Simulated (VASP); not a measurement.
# TiO (C2/m) in VASP: single point with LDA

Aim: the single point of TiO with LDA.

Program: VASP 6.6.1. These are calculated values, not measurements. Logs are shortened: lines on timing, memory, paths and dates and some standing lists are left out, and cuts for length are marked.

### Step 1. The cell of the first run

It takes space group C2/m (No. 12, monoclinic). Conventional cell: a = 9.118 Å, b = 4.086 Å, c = 5.709 Å, α = 90.00°, β = 107.42°, γ = 90.00°. Within 2.6 Å of Ti (site symmetry m) lie 5 O at 1.95 to 2.11 Å. Ti (site symmetry m) has 5 O at 2.02 to 2.06 Å and 9 Ti at 2.78 to 2.93 Å within 3.0 Å. Ti (site symmetry 2/m) has 4 O at 2.00 to 2.05 Å within 2.7 Å. O (site symmetry 2/m) has 4 Ti at 1.95 to 2.02 Å within 2.6 Å. O (site symmetry m) has 5 Ti at 2.04 to 2.07 Å and 10 O at 2.80 to 2.93 Å within 3.0 Å. O (site symmetry m) has 5 Ti at 2.00 to 2.11 Å and 9 O at 2.80 to 2.93 Å within 3.0 Å.

### Step 2. Single point, LDA

INCAR

```
SYSTEM = TiO
ALGO = Normal
EDIFF = 1E-6
ENCUT = 600
GGA = CA
GGA_COMPAT = .False.
ISIF = 2
ISMEAR = 0
LASPH = .True.
LCHARG = .True.
LELF = .True.
LREAL = .False.
LVHAR = .True.
LWAVE = .False.
NBANDS = 56
NELM = 120
PREC = Accurate
SIGMA = 0.1
```

KPOINTS

```
k-points
0
Gamma
  6 6 4
  0 0 0
```

POSCAR

```
TiO
1.0
    4.5589163021     -2.0427856320      0.0038355021
    4.5589163021      2.0427856320      0.0038355021
   -1.7138972723      0.0000000000      5.4458693444
Ti O
5 5
Direct
    0.6529862254      0.6529862254      0.3234969583
    0.3470137746      0.3470137746      0.6765030417
    0.6663441669      0.6663441669      0.8323767815
    0.3336558331      0.3336558331      0.1676232185
    0.0000000000      0.0000000000      0.5000000000
    0.5000000000      0.5000000000      0.0000000000
    0.8313947781      0.8313947781      0.1688271269
    0.1686052219      0.1686052219      0.8311728731
    0.8313738990      0.8313738990      0.6584658596
    0.1686261010      0.1686261010      0.3415341404
```

Potentials or basis: VASP PAW LDA potentials, release 64 (Ti_sv, O).

On the command line:

```sh
$ cat potpaw_LDA.64/Ti_sv/POTCAR potpaw_LDA.64/O/POTCAR > POTCAR
$ mpirun -np 1 vasp_std > vasp.out
```

OUTCAR:

```text
SYSTEM = TiO
   EDIFF = 1E-6
   ENCUT = 600
   GGA = CA
   ISIF = 2
   ISMEAR = 0
   LASPH = .True.
   LREAL = .False.
   NELM = 120
   PREC = Accurate

 ion  position               nearest neighbor table
   1  0.653  0.653  0.323-   6 1.95  10 2.05  10 2.05   7 2.07   9 2.11   4 2.78   5 2.82   5 2.82
                             3 2.84   3 2.87
   2  0.347  0.347  0.677-   6 1.95   9 2.05   9 2.05   8 2.07  10 2.11   3 2.78   5 2.82   5 2.82
                             4 2.84   4 2.87
   3  0.666  0.666  0.832-   6 2.02   9 2.04   8 2.04   8 2.04   7 2.06   2 2.78   1 2.84   1 2.87
                             5 2.89   5 2.89   4 2.90   4 2.90
   4  0.334  0.334  0.168-   6 2.02  10 2.04   7 2.04   7 2.04   8 2.06   1 2.78   2 2.84   2 2.87
                             5 2.89   5 2.89   3 2.90   3 2.90
   5  0.000  0.000  0.500-   9 2.00  10 2.00   7 2.05   8 2.05   1 2.82   1 2.82   2 2.82   2 2.82
                             3 2.89   4 2.89   3 2.89   4 2.89
   6  0.500  0.500  0.000-   1 1.95   2 1.95   3 2.02   4 2.02
   7  0.831  0.831  0.169-   4 2.04   4 2.04   5 2.05   3 2.06   1 2.07
   8  0.169  0.169  0.831-   3 2.04   3 2.04   5 2.05   4 2.06   2 2.07
   9  0.831  0.831  0.658-   5 2.00   3 2.04   2 2.05   2 2.05   1 2.11
  10  0.169  0.169  0.342-   5 2.00   4 2.04   1 2.05   1 2.05   2 2.11

  LATTYP: Found a base centered monoclinic cell.
 ALAT       =     9.1178358311
 B/A-ratio  =     0.4480856356
 C/A-ratio  =     0.6261570910
 COS(beta)  =    -0.2993967080

  Lattice vectors:

 A1 = (   4.5589163021,  -2.0427856320,   0.0038355021)
 A2 = (   4.5589163021,   2.0427856320,   0.0038355021)
 A3 = (  -1.7138972723,   0.0000000000,   5.4458693444)

Analysis of symmetry for initial positions (statically):
=====================================================================
 Subroutine PRICEL returns:
 Original cell was already a primitive cell.

 Routine SETGRP: Setting up the symmetry group for a
 base centered monoclinic supercell.

 Subroutine GETGRP returns: Found  4 space group operations
 (whereof  4 operations were pure point group operations)
 out of a pool of  4 trial point group operations.

The static configuration has the point symmetry C_2h.

Analysis of symmetry for dynamics (positions and initial velocities):
=====================================================================
 Subroutine PRICEL returns:
 Original cell was already a primitive cell.

 Routine SETGRP: Setting up the symmetry group for a
 base centered monoclinic supercell.

 Subroutine GETGRP returns: Found  4 space group operations
 (whereof  4 operations were pure point group operations)
 out of a pool of  4 trial point group operations.

The dynamic configuration has the point symmetry C_2h.

 Subroutine INISYM returns: Found  4 space group operations
 (whereof  4 operations are pure point group operations),
 and found     1 'primitive' translations

----------------------------------------------------------------------------------------

                                     Primitive cell

  volume of cell :     101.4604

  direct lattice vectors                    reciprocal lattice vectors
     4.558916302 -2.042785632  0.003835502     0.109646156 -0.244763813  0.034507300
     4.558916302  2.042785632  0.003835502     0.109646156  0.244763813  0.034507300
    -1.713897272  0.000000000  5.445869344    -0.000154447  0.000000000  0.183576805

  length of vectors
     4.995668694  4.995668694  5.709197560     0.270411459  0.270411459  0.183576870

  position of ions in fractional coordinates (direct lattice)
     0.652986225  0.652986225  0.323496958
     0.347013775  0.347013775  0.676503042
     0.666344167  0.666344167  0.832376782
     0.333655833  0.333655833  0.167623218
     0.000000000  0.000000000  0.500000000
     0.500000000  0.500000000  0.000000000
     0.831394778  0.831394778  0.168827127
     0.168605222  0.168605222  0.831172873
     0.831373899  0.831373899  0.658465860
     0.168626101  0.168626101  0.341534140

  ion indices of the primitive-cell ions
   primitive index   ion index
                 1           1
                 2           2
                 3           3
                 4           4
                 5           5
                 6           6
                 7           7
                 8           8
                 9           9
                10          10

----------------------------------------------------------------------------------------

 KPOINTS: k-points

Automatic generation of k-mesh.
 Grid dimensions read from file:
 generate k-points for:    6    6    4

 Generating k-lattice:

  Cartesian coordinates                     Fractional coordinates (reciprocal lattice)
     0.018274359 -0.040793969  0.005751217     0.166666667 -0.000000000 -0.000000000
     0.018274359  0.040793969  0.005751217    -0.000000000  0.166666667 -0.000000000
    -0.000038612  0.000000000  0.045894201     0.000000000  0.000000000  0.250000000

  Length of vectors
     0.045068577  0.045068577  0.045894217

  Shift w.r.t. Gamma in fractional coordinates (k-lattice)
     0.000000000  0.000000000  0.000000000

 Subroutine IBZKPT returns following result:
 ===========================================

 Found     47 irreducible k-points:

 Following reciprocal coordinates:
            Coordinates               Weight
  0.000000  0.000000  0.000000      1.000000
  0.166667 -0.000000  0.000000      4.000000
  0.333333 -0.000000  0.000000      4.000000
  0.500000 -0.000000  0.000000      2.000000
  0.166667  0.166667  0.000000      2.000000
  0.333333  0.166667  0.000000      4.000000
[... 16 lines left out ...]
 -0.333333  0.166667  0.250000      4.000000
 -0.166667  0.166667  0.250000      4.000000
 [... further k-points ...]
   k-points           NKPTS =     47   k-points in BZ     NKDIM =     47   number of bands    NBANDS=     56
   number of dos      NEDOS =    301   number of ions     NIONS =     10
   total plane-waves  NPLWV =  76800
   dimension x,y,z NGX =    40 NGY =   40 NGZ =   48
   dimension x,y,z NGXF=    80 NGYF=   80 NGZF=   96
   ions per type =               5   5
   NGX,Y,Z   is equivalent  to a cutoff of  13.31, 13.31, 13.98 a.u.
   NGXF,Y,Z  is equivalent  to a cutoff of  26.62, 26.62, 27.95 a.u.
 SYSTEM =  TiO
   PREC   = accura    normal or accurate (medium, high low for compatibility)
   ISTART =      0    job   : 0-new  1-cont  2-samecut
   ICHARG =      2    charge: 1-file 2-atom 10-const
   ISPIN  =      1    spin polarized calculation?
   LNONCOLLINEAR =      F non collinear calculations
   LSORBIT =      F    spin-orbit coupling
   LASPH  =      T    aspherical Exc in radial PAW
   ENCUT  =  600.0 eV  44.10 Ry    6.64 a.u.   9.98  9.98 11.40*2*pi/ulx,y,z
   NELM   =    120;   NELMIN=  2; NELMDL= -5     # of ELM steps
   EDIFF  = 0.1E-05   stopping-criterion for ELM
   LREAL  =      F    real-space projection
[... 7 lines left out ...]
   TEBEG  =    0.0;   TEEND  =   0.0 temperature during run
   PSTRESS=    0.0 pullay stress
   NELECT =      90.0000    total number of electrons
   NUPDOWN=      -1.0000    fix difference up-down
   EMIN   =  10.00;   EMAX   =-10.00  energy-range for DOS
   EFERMI =   0.00;   METHOD = LEGACY
   ISMEAR =     0;   SIGMA  =   0.10  broadening in eV -4-tet -1-fermi 0-gaus
   EFERMI_NEDOS =   21; number of points for ismear=-14 and -15
   IALGO  =     38    algorithm
   IMIX   =      4    mixing-type and parameters
     AMIX     =   0.40;   BMIX     =  1.00
     AMIX_MAG =   1.60;   BMIX_MAG =  1.00
  volume/ion in A,a.u.               =      10.15        68.47
  Fermi-wavevector in a.u.,A,eV,Ry     =   1.572981  2.972503 33.664475  2.474269
  Thomas-Fermi vector in A             =   2.674334
   LORBIT       =      0    0 simple, 1 ext, 2 COOP (PROOUT), +10 PAW based schemes
   GGA     = CA    functional components
   LHFCALC =     F    Hartree Fock is set to
   AEXX    =    0.0000 exact exchange contribution
   IVDW    =     0    specifies the selected vdW correction
   LEPSILON=     F    determine dielectric tensor
   LRPA    =     F    only Hartree local field effects (RPA)
 non-spin polarized calculation
 Gauss-broadening in eV      SIGMA  =   0.10
  energy-cutoff  :      600.00
  volume of cell :      101.46
 maximum number of plane-waves:      3412
   NGX = 19   NGY = 19   NGZ = 23

 number of electron      90.0000011 magnetization

 Free energy of the ion-electron system (eV)
  ---------------------------------------------------
  ext. energy  EPLUGINS =         0.00000000
  ---------------------------------------------------
  free energy    TOTEN  =       -98.68111990 eV

  energy without entropy =      -98.65767161  energy(sigma->0) =      -98.66939575

 E-fermi :  10.0319     XC(G=0): -12.8934

 val. band max:       10.0307161943   @ k =   0.3333   0.3333   0.2500
 cond. band min:      10.0412991771   @ k =   0.1667   0.1667   0.2500
 fundamental gap:      0.0105829828
 Fermi energy:        10.0318944306

 k-point     1 :       0.0000    0.0000    0.0000
  band No.  band energies     occupation
      1     -46.9244      2.00000
      2     -46.8251      2.00000
      3     -46.7491      2.00000
      4     -46.7470      2.00000
      5     -46.3028      2.00000
      6     -24.1025      2.00000
[... 48 lines left out ...]
     55      12.2350      0.00000
     56      12.4188      0.00000

 k-point     2 :       0.1667   -0.0000    0.0000
  band No.  band energies     occupation
      1     -46.9150      2.00000
      2     -46.8276      2.00000
      3     -46.7539      2.00000
      4     -46.7462      2.00000
      5     -46.3047      2.00000
      6     -24.1133      2.00000
[... 48 lines left out ...]
     55      12.2633      0.00000
     56      12.3227      0.00000
[... 1237 lines left out ...]
     55      12.0096      0.00000
     56      12.5540      0.00000

 k-point    24 :      -0.1667    0.1667    0.2500
  band No.  band energies     occupation
      1     -46.8877      2.00000
      2     -46.8390      2.00000
      3     -46.7639      2.00000
      4     -46.7470      2.00000
      5     -46.3080      2.00000
      6     -24.0681      2.00000
[... 48 lines left out ...]
     55      12.1762      0.00000
     56      12.4878      0.00000

 [... further k-points ...]

------------------------ aborting loop because EDIFF is reached ----------------------------------------

  FORCE on cell =-STRESS in cart. coord.  units (eV):
  Direction    XX          YY          ZZ          XY          YZ          ZX
  --------------------------------------------------------------------------------------
  -------------------------------------------------------------------------------------
  Total        0.5949089      0.5462606      0.6314215      0.0000000      0.0000000      0.0172822
  in kB        9.3943010      8.6260880      9.9708760      0.0000000      0.0000000      0.2729067
  external PRESSURE =       9.3304217 kB  Pullay stress =       0.0000000 kB

 VOLUME and BASIS-vectors are now :
 -----------------------------------------------------------------------------
  energy-cutoff  :      600.00
  volume of cell :      101.46
      direct lattice vectors                 reciprocal lattice vectors
     4.558916302 -2.042785632  0.003835502     0.109646156 -0.244763813  0.034507300
     4.558916302  2.042785632  0.003835502     0.109646156  0.244763813  0.034507300
    -1.713897272  0.000000000  5.445869344    -0.000154447  0.000000000  0.183576805

 POSITION                                       TOTAL-FORCE (eV/Angst)
 -----------------------------------------------------------------------------------
      5.39938      0.00000      1.76673        -0.009486      0.000000      0.027604
      2.00456      0.00000      3.68681         0.009486      0.000000     -0.027604
      4.64901      0.00000      4.53813        -0.015321      0.000000     -0.026466
      2.75493      0.00000      0.91541         0.015321      0.000000      0.026466
     -0.85695      0.00000      2.72293         0.000000      0.000000      0.000000
      4.55892      0.00000      0.00384         0.000000     -0.000000      0.000000
      7.29117      0.00000      0.92579         0.049563      0.000000      0.000404
      0.11277      0.00000      4.52775        -0.049563      0.000000     -0.000404
      6.45179      0.00000      3.59230         0.000346      0.000000      0.023602
      0.95215      0.00000      1.86124        -0.000346      0.000000     -0.023602
 -----------------------------------------------------------------------------------
    total drift:                                0.000000     -0.000000      0.000000

  FREE ENERGIE OF THE ION-ELECTRON SYSTEM (eV)
  ---------------------------------------------------
  free  energy   TOTEN  =       -98.6811198984 eV

  energy  without entropy=      -98.6576716090  energy(sigma->0) =      -98.66939575
```

Run time: 12 min. Hardware: 1 thread of Oxide Virtual Turin-like, shared host; peak memory 0.33 GiB.

Results:

| Item | Value |
| --- | --- |
| Free energy | -98.6811 eV |
| Pressure | 0.9 GPa |
| Largest force | 0.050 eV/Å |
| Band gap on the k mesh | zero (bands 45 and 46 overlap by 1.06 eV) |

Forces on the atoms (eV/Å):
```
Ti  -0.009  0.000  0.028
Ti   0.009  0.000 -0.028
Ti  -0.015  0.000 -0.026
Ti   0.015  0.000  0.026
Ti   0.000  0.000  0.000
O    0.000  0.000  0.000
O    0.050  0.000  0.000
O   -0.050  0.000  0.000
O    0.000  0.000  0.024
O    0.000  0.000 -0.024
```

Caveat: semilocal functionals often make such compounds metallic where correlation or magnetic order opens a gap, which also shifts bond lengths.
